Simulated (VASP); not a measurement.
# ZrC2 (R-3m) in VASP: a series of runs

The runs below take ZrC2 through single point, relaxation of cell and atoms, with PBE.

All numbers are computed with VASP 6.6.1; they aren't measurements. Logs are shortened: lines on timing, memory, paths and dates and some standing lists are left out, and cuts for length are marked.

### 1 The cell of the first run

It takes space group R-3m (No. 166, trigonal). Conventional cell: a = 2.786 Å, b = 2.786 Å, c = 12.915 Å, α = 90.00°, β = 90.00°, γ = 120.00°. Zr (site symmetry -3m) has 8 C at 2.39 to 2.50 Å and 6 Zr at 2.79 Å within 3.2 Å. Within 2.2 Å of C (site symmetry 3m) lie 3 C at 1.68 Å.

The cell was generated, and may not be a known phase.

### 2 Single point, PBE

Input file INCAR:

```
SYSTEM = ZrC2
ALGO = Normal
EDIFF = 1E-6
ENCUT = 600
GGA = PE
GGA_COMPAT = .False.
ISIF = 2
ISMEAR = 0
LASPH = .True.
LCHARG = .False.
LREAL = .False.
LWAVE = .False.
NBANDS = 17
NELM = 120
PREC = Accurate
SIGMA = 0.1
```

Input file KPOINTS:

```
k-points
0
Gamma
  9 9 9
  0 0 0
```

Input file POSCAR:

```
ZrC2
1.0
    1.3928344674      0.8041533547      4.3051273529
   -1.3928344674      0.8041533547      4.3051273529
    0.0000000000     -1.6083067094      4.3051273529
Zr C
1 2
Direct
    0.0000000000      0.0000000000      0.0000000000
    0.1853253896      0.1853253896      0.1853253896
    0.8146746104      0.8146746104      0.8146746104
```

Potentials or basis: VASP PAW PBE potentials, release 64 (Zr_sv, C).

On the command line:

```console
> cat potpaw_PBE.64/Zr_sv/POTCAR potpaw_PBE.64/C/POTCAR > POTCAR
> mpirun -np 1 vasp_std > vasp.out
```

OUTCAR:

```text
SYSTEM = ZrC2
   EDIFF = 1E-6
   ENCUT = 600
   GGA = PE
   ISIF = 2
   ISMEAR = 0
   LASPH = .True.
   LREAL = .False.
   NELM = 120
   PREC = Accurate

 ion  position               nearest neighbor table
   1  0.000  0.000  0.000-   2 2.39   3 2.39   3 2.50   3 2.50   2 2.50   2 2.50   3 2.50   2 2.50

   2  0.185  0.185  0.185-   3 1.68   3 1.68   3 1.68   1 2.39   1 2.50   1 2.50   1 2.50
   3  0.815  0.815  0.815-   2 1.68   2 1.68   2 1.68   1 2.39   1 2.50   1 2.50   1 2.50

  LATTYP: Found a trigonal (rhomboedric) cell.
 ALAT       =     4.5957341085
 COS(alpha) =     0.8162957439

  Lattice vectors:

 A1 = (   1.3928344674,   0.8041533547,   4.3051273529)
 A2 = (  -1.3928344674,   0.8041533547,   4.3051273529)
 A3 = (   0.0000000000,  -1.6083067094,   4.3051273529)

Analysis of symmetry for initial positions (statically):
=====================================================================
 Subroutine PRICEL returns:
 Original cell was already a primitive cell.

 Routine SETGRP: Setting up the symmetry group for a
 trigonal (rhombohedral) supercell.

 Subroutine GETGRP returns: Found 12 space group operations
 (whereof 12 operations were pure point group operations)
 out of a pool of 12 trial point group operations.

The static configuration has the point symmetry D_3d.

Analysis of symmetry for dynamics (positions and initial velocities):
=====================================================================
 Subroutine PRICEL returns:
 Original cell was already a primitive cell.

 Routine SETGRP: Setting up the symmetry group for a
 trigonal (rhombohedral) supercell.

 Subroutine GETGRP returns: Found 12 space group operations
 (whereof 12 operations were pure point group operations)
 out of a pool of 12 trial point group operations.

The dynamic configuration has the point symmetry D_3d.

 Subroutine INISYM returns: Found 12 space group operations
 (whereof 12 operations are pure point group operations),
 and found     1 'primitive' translations

----------------------------------------------------------------------------------------

                                     Primitive cell

  volume of cell :      28.9318

  direct lattice vectors                    reciprocal lattice vectors
     1.392834467  0.804153355  4.305127353     0.358980203  0.207257317  0.077427055
    -1.392834467  0.804153355  4.305127353    -0.358980203  0.207257317  0.077427055
     0.000000000 -1.608306709  4.305127353     0.000000000 -0.414514634  0.077427055

  length of vectors
     4.595734109  4.595734109  4.595734109     0.421683923  0.421683923  0.421683923

  position of ions in fractional coordinates (direct lattice)
     0.000000000  0.000000000  0.000000000
     0.185325390  0.185325390  0.185325390
     0.814674610  0.814674610  0.814674610

  ion indices of the primitive-cell ions
   primitive index   ion index
                 1           1
                 2           2
                 3           3

----------------------------------------------------------------------------------------

 KPOINTS: k-points

Automatic generation of k-mesh.
 Grid dimensions read from file:
 generate k-points for:    9    9    9

 Generating k-lattice:

  Cartesian coordinates                     Fractional coordinates (reciprocal lattice)
     0.039886689  0.023028591  0.008603006     0.111111111 -0.000000000 -0.000000000
    -0.039886689  0.023028591  0.008603006    -0.000000000  0.111111111 -0.000000000
     0.000000000 -0.046057182  0.008603006    -0.000000000 -0.000000000  0.111111111

  Length of vectors
     0.046853769  0.046853769  0.046853769

  Shift w.r.t. Gamma in fractional coordinates (k-lattice)
     0.000000000  0.000000000  0.000000000

 Subroutine IBZKPT returns following result:
 ===========================================

 Found     85 irreducible k-points:

 Following reciprocal coordinates:
            Coordinates               Weight
  0.000000  0.000000  0.000000      1.000000
  0.111111 -0.000000  0.000000      6.000000
  0.222222  0.000000  0.000000      6.000000
  0.333333 -0.000000 -0.000000      6.000000
  0.444444  0.000000  0.000000      6.000000
  0.111111  0.111111  0.000000      6.000000
[... 16 lines left out ...]
 -0.333333  0.333333  0.000000      6.000000
  0.444444  0.444444 -0.000000      6.000000
 [... further k-points ...]
   k-points           NKPTS =     85   k-points in BZ     NKDIM =     85   number of bands    NBANDS=     17
   number of dos      NEDOS =    301   number of ions     NIONS =      3
   total plane-waves  NPLWV =  64000
   dimension x,y,z NGX =    40 NGY =   40 NGZ =   40
   dimension x,y,z NGXF=    80 NGYF=   80 NGZF=   80
   ions per type =               1   2
   NGX,Y,Z   is equivalent  to a cutoff of  14.47, 14.47, 14.47 a.u.
   NGXF,Y,Z  is equivalent  to a cutoff of  28.94, 28.94, 28.94 a.u.
 SYSTEM =  ZrC2
   PREC   = accura    normal or accurate (medium, high low for compatibility)
   ISTART =      0    job   : 0-new  1-cont  2-samecut
   ICHARG =      2    charge: 1-file 2-atom 10-const
   ISPIN  =      1    spin polarized calculation?
   LNONCOLLINEAR =      F non collinear calculations
   LSORBIT =      F    spin-orbit coupling
   LASPH  =      T    aspherical Exc in radial PAW
   ENCUT  =  600.0 eV  44.10 Ry    6.64 a.u.   9.18  9.18  9.18*2*pi/ulx,y,z
   NELM   =    120;   NELMIN=  2; NELMDL= -5     # of ELM steps
   EDIFF  = 0.1E-05   stopping-criterion for ELM
   LREAL  =      F    real-space projection
   EDIFFG = 0.1E-04   stopping-criterion for IOM
   NSW    =      0    number of steps for IOM
   IBRION =     -1    ionic relax: 0-MD 1-quasi-New 2-CG
   NFREE  =      0    steps in history (QN), initial steepest desc. (CG)
   ISIF   =      2    stress and relaxation
   ISYM   =      2    0-nonsym 1-usesym 2-fastsym
   POTIM  = 0.5000    time-step for ionic-motion
   TEBEG  =    0.0;   TEEND  =   0.0 temperature during run
   PSTRESS=    0.0 pullay stress
   NELECT =      20.0000    total number of electrons
   NUPDOWN=      -1.0000    fix difference up-down
   EMIN   =  10.00;   EMAX   =-10.00  energy-range for DOS
   EFERMI =   0.00;   METHOD = LEGACY
   ISMEAR =     0;   SIGMA  =   0.10  broadening in eV -4-tet -1-fermi 0-gaus
   EFERMI_NEDOS =   21; number of points for ismear=-14 and -15
   IALGO  =     38    algorithm
   IMIX   =      4    mixing-type and parameters
     AMIX     =   0.40;   BMIX     =  1.00
     AMIX_MAG =   1.60;   BMIX_MAG =  1.00
  volume/ion in A,a.u.               =       9.64        65.08
  Fermi-wavevector in a.u.,A,eV,Ry     =   1.447526  2.735427 28.508704  2.095331
  Thomas-Fermi vector in A             =   2.565471
   LORBIT       =      0    0 simple, 1 ext, 2 COOP (PROOUT), +10 PAW based schemes
   GGA     = PE    functional components
   LHFCALC =     F    Hartree Fock is set to
   AEXX    =    0.0000 exact exchange contribution
   IVDW    =     0    specifies the selected vdW correction
   LEPSILON=     F    determine dielectric tensor
   LRPA    =     F    only Hartree local field effects (RPA)
 non-spin polarized calculation
 Gauss-broadening in eV      SIGMA  =   0.10
  energy-cutoff  :      600.00
  volume of cell :       28.93
 maximum number of plane-waves:       984
 NGX is ok and might be reduce to    40

 number of electron      20.0000000 magnetization

 Free energy of the ion-electron system (eV)
  ---------------------------------------------------
  ext. energy  EPLUGINS =         0.00000000
  ---------------------------------------------------
  free energy    TOTEN  =       -25.88353753 eV

  energy without entropy =      -25.88045471  energy(sigma->0) =      -25.88199612

 E-fermi :  12.4853     XC(G=0): -12.8721

 val. band max:       12.4108173065   @ k =  -0.3333   0.4444   0.1111
 cond. band min:      12.4986750109   @ k =  -0.3333   0.4444   0.2222
 fundamental gap:      0.0878577044
 Fermi energy:        12.4853050882

 k-point     1 :       0.0000    0.0000    0.0000
  band No.  band energies     occupation
      1     -36.6841      2.00000
      2     -15.1477      2.00000
      3     -13.4078      2.00000
      4     -13.4078      2.00000
      5      -6.5201      2.00000
      6       5.2496      2.00000
[... 9 lines left out ...]
     16      17.6939      0.00000
     17      17.6939      0.00000

 k-point     2 :       0.1111   -0.0000    0.0000
  band No.  band energies     occupation
      1     -36.6322      2.00000
      2     -15.0924      2.00000
      3     -13.7361      2.00000
      4     -13.4765      2.00000
      5      -6.2514      2.00000
      6       5.1408      2.00000
[... 9 lines left out ...]
     16      17.2516      0.00000
     17      17.6456      0.00000

 k-point     3 :       0.2222    0.0000    0.0000
  band No.  band energies     occupation
      1     -36.4978      2.00000
      2     -14.9485      2.00000
      3     -14.5135      2.00000
      4     -13.6462      2.00000
      5      -5.4872      2.00000
      6       4.1868      2.00000
[... 9 lines left out ...]
     16      18.4590      0.00000
     17      18.7065      0.00000

 k-point     4 :       0.3333   -0.0000   -0.0000
  band No.  band energies     occupation
      1     -36.3400      2.00000
      2     -15.3260      2.00000
      3     -14.7777      2.00000
      4     -13.8324      2.00000
      5      -4.3247      2.00000
      6       2.0504      2.00000
[... 9 lines left out ...]
     16      18.4689      0.00000
     17      20.1814      0.00000
[... 343 lines left out ...]
      1     -36.1871      2.00000
      2     -15.5313      2.00000
      3     -14.6445      2.00000
      4     -14.6280      2.00000
      5      -1.9635      2.00000
      6      -0.0614      2.00000
[... 9 lines left out ...]
     16      20.5387      0.00000
     17      21.6570      0.00000

 k-point    23 :      -0.3333    0.3333    0.0000
  band No.  band energies     occupation
      1     -36.1589      2.00000
      2     -15.1843      2.00000
      3     -15.1784      2.00000
      4     -14.5962      2.00000
      5      -1.0931      2.00000
      6      -0.6546      2.00000
[... 9 lines left out ...]
     16      20.8402      0.00000
     17      21.6019      0.00000

 k-point    24 :       0.4444    0.4444   -0.0000
  band No.  band energies     occupation
      1     -36.2332      2.00000
      2     -15.8187      2.00000
      3     -14.7099      2.00000
      4     -13.9567      2.00000
      5      -2.4845      2.00000
      6      -0.2960      2.00000
[... 9 lines left out ...]
     16      20.5466      0.00000
     17      21.7060      0.00000

 [... further k-points ...]

------------------------ aborting loop because EDIFF is reached ----------------------------------------

  FORCE on cell =-STRESS in cart. coord.  units (eV):
  Direction    XX          YY          ZZ          XY          YZ          ZX
  --------------------------------------------------------------------------------------
  -------------------------------------------------------------------------------------
  Total        0.0723470      0.0723470      0.0405480      0.0000000      0.0000000      0.0000000
  in kB        4.0064119      4.0064119      2.2454528      0.0000000      0.0000000      0.0000000
  external PRESSURE =       3.4194256 kB  Pullay stress =       0.0000000 kB

 VOLUME and BASIS-vectors are now :
 -----------------------------------------------------------------------------
  energy-cutoff  :      600.00
  volume of cell :       28.93
      direct lattice vectors                 reciprocal lattice vectors
     1.392834467  0.804153355  4.305127353     0.358980203  0.207257317  0.077427055
    -1.392834467  0.804153355  4.305127353    -0.358980203  0.207257317  0.077427055
     0.000000000 -1.608306709  4.305127353     0.000000000 -0.414514634  0.077427055

 POSITION                                       TOTAL-FORCE (eV/Angst)
 -----------------------------------------------------------------------------------
      0.00000      0.00000      0.00000        -0.000000      0.000000     -0.000000
      0.00000      0.00000      2.39355         0.000000     -0.000000      0.024323
      0.00000      0.00000     10.52183         0.000000      0.000000     -0.024323
 -----------------------------------------------------------------------------------
    total drift:                               -0.000000     -0.000000      0.000000

  FREE ENERGIE OF THE ION-ELECTRON SYSTEM (eV)
  ---------------------------------------------------
  free  energy   TOTEN  =       -25.8835375264 eV

  energy  without entropy=      -25.8804547098  energy(sigma->0) =      -25.88199612
```

It took 86 s on 1 thread of Intel Xeon (Emerald Rapids), shared host; peak memory 0.26 GiB.

Results:

```
Free energy            : -25.8835 eV
Pressure               : 0.3 GPa
Largest force          : 0.024 eV/Å
Band gap on the k mesh : zero (bands 10 and 11 overlap by 1.11 eV)
```

Forces on the atoms (eV/Å):
```
Zr   0.000  0.000  0.000
C    0.000  0.000  0.024
C    0.000  0.000 -0.024
```

Stress tensor (GPa, compression positive):
```
0.40 0.00 0.00
0.00 0.40 0.00
0.00 0.00 0.22
```

Levels at points of the mesh, in eV from the Fermi level:
```tsv
k point	band 8	band 9	band 10	band 11	band 12	band 13
(0.00, 0.00, 0.00)	-4.40	-4.40	0.93	0.93	2.61	2.70
```

### 3 Relaxation of cell and atoms, PBE

This run uses another cell than the first one, of 9.68 Å³/atom.

Input file INCAR:

```
ALGO = Normal
EDIFF = 1E-7
EDIFFG = -0.04
ENCUT = 600
GGA = PE
GGA_COMPAT = False
IBRION = 2
ISIF = 3
ISMEAR = 0
LASPH = True
LCHARG = False
LREAL = False
LWAVE = False
NELM = 120
NELMIN = 4
NSW = 90
PREC = Accurate
SIGMA = 0.1
```

Input file KPOINTS:

```
k-points
0
Gamma
  9 9 9
```

Input file POSCAR:

```
ZrC2
1.0
    1.3949580904      0.8053794290      4.3059534183
   -1.3949580904      0.8053794290      4.3059534183
    0.0000000000     -1.6107588580      4.3059534183
Zr C
1 2
Direct
    0.0000000000      0.0000000000      0.0000000000
    0.1848312457      0.1848312457      0.1848312457
    0.8151687543      0.8151687543      0.8151687543
```

Potentials or basis: VASP PAW PBE potentials, release 64 (Zr_sv, C).

On the command line:

```console
> cat potpaw_PBE.64/Zr_sv/POTCAR potpaw_PBE.64/C/POTCAR > POTCAR
> mpirun -np 1 vasp_std > vasp.out
```

Run time: 3.2 min. Hardware: 1 thread of Intel Xeon (Emerald Rapids), shared host; peak memory 0.28 GiB.

Results (log left out):

* Free energy: -25.8836 eV
* Relaxed volume: 9.65 Å³/atom
* Relaxed cell: a = 4.599 Å, b = 4.599 Å, c = 4.599 Å, α = 35.25°, β = 35.25°, γ = 35.25°
* Space group after relaxing (to 0.1 Å): R-3m (No. 166)
* Energy gained by relaxing: 0.5 meV/atom
* Ionic steps: 3
* Pressure after relaxing: 0.1 GPa
* Largest force after relaxing: 0.018 eV/Å
* Band gap on the k mesh: zero (bands 10 and 11 overlap by 1.11 eV)

Forces on the atoms (eV/Å):
```
Zr   0.000  0.000  0.000
C    0.000  0.000  0.018
C    0.000  0.000 -0.018
```

Stress tensor (GPa, compression positive):
```
 0.34  0.00  0.00
 0.00  0.34  0.00
 0.00  0.00 -0.29
```

The path:
| step | energy change (eV) | largest force (eV/Å) | pressure (GPa) | volume (Å³) |
| --- | --- | --- | --- | --- |
| 1 | 0.0000 | 0.2065 | -0.44 | 29.03 |
| 2 | -0.0010 | 0.0939 | 0.47 | 28.91 |
| 3 | -0.0016 | 0.0177 | 0.13 | 28.95 |

Final structure:
```xyz
3
Lattice="1.3927 0.8041 4.3090 -1.3927 0.8041 4.3090 0.0000 -1.6082 4.3090" Properties=species:S:1:pos:R:3 pbc="T T T"
Zr    0.0000    0.0000    0.0000
C     0.0000    0.0000    2.3957
C     0.0000    0.0000   10.5315
```

Levels at points of the mesh, in eV from the Fermi level:
```
           k point  band 8  band 9  band 10  band 11  band 12  band 13
(0.00, 0.00, 0.00)   -4.39   -4.39     0.93     0.93     2.61     2.67
```

The gap in the log of VASP goes by the Fermi energy; the results here count the filled bands.